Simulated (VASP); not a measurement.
**Zn: single point with PBE**

Zn:

```
CELL_PARAMETERS angstrom
0.00000 2.90890 2.90890
2.90890 0.00000 2.90890
2.90890 2.90890 0.00000
ATOMIC_POSITIONS crystal
Zn 0.01375 0.01375 0.98625
Zn 0.25000 0.25000 0.25000
```

This cell differs from its parent crystal: atom 1 (Zn) moved by [0.0, 0.0, 0.08] A.

- Program: VASP 6.6.1
- Task: single point
- Functional: PBE
- Potentials or basis: VASP PAW PBE potentials, release 64 (Zn)
- Cutoff: 520 eV
- k mesh: 11 × 11 × 11
- Occupations: fermi-dirac, width 0.05 eV
- Spin: no spin polarisation
- Dipole correction: no
- Further INCAR settings: ALGO = Normal; EDIFF = 1e-07; NBANDS = 19

```yaml
Pressure: 0.3 GPa
Largest_force: 0.236 eV/Å
Band_gap_on_the_k_mesh: zero (band 12 reaches 5.26 eV, above the bottom of band 13 at -0.40 eV)
```

Forces on the atoms (eV/Å):
```
Zn   0.000  0.000 -0.236
Zn   0.000  0.000  0.236
```

Stress tensor (GPa, compression positive):
```
0.31 1.47 0.00
1.47 0.31 0.00
0.00 0.00 0.17
```

Levels at points of the mesh, in eV from the Fermi level:
| k point | band 9 | band 10 | band 11 | band 12 | band 13 | band 14 | band 15 | band 16 |
| --- | --- | --- | --- | --- | --- | --- | --- | --- |
| (0.00, 0.00, 0.00) | -6.95 | -6.76 | -6.76 | 4.96 | 5.20 | 5.41 | 6.46 | 6.65 |

Wall time 100 s on 1 thread of Intel Xeon 6975P-C, on a shared host, peak memory 0.29 GiB.

Caveat: the cell differs from its parent crystal (atom 1 (Zn) moved by [0.0, 0.0, 0.08] A).
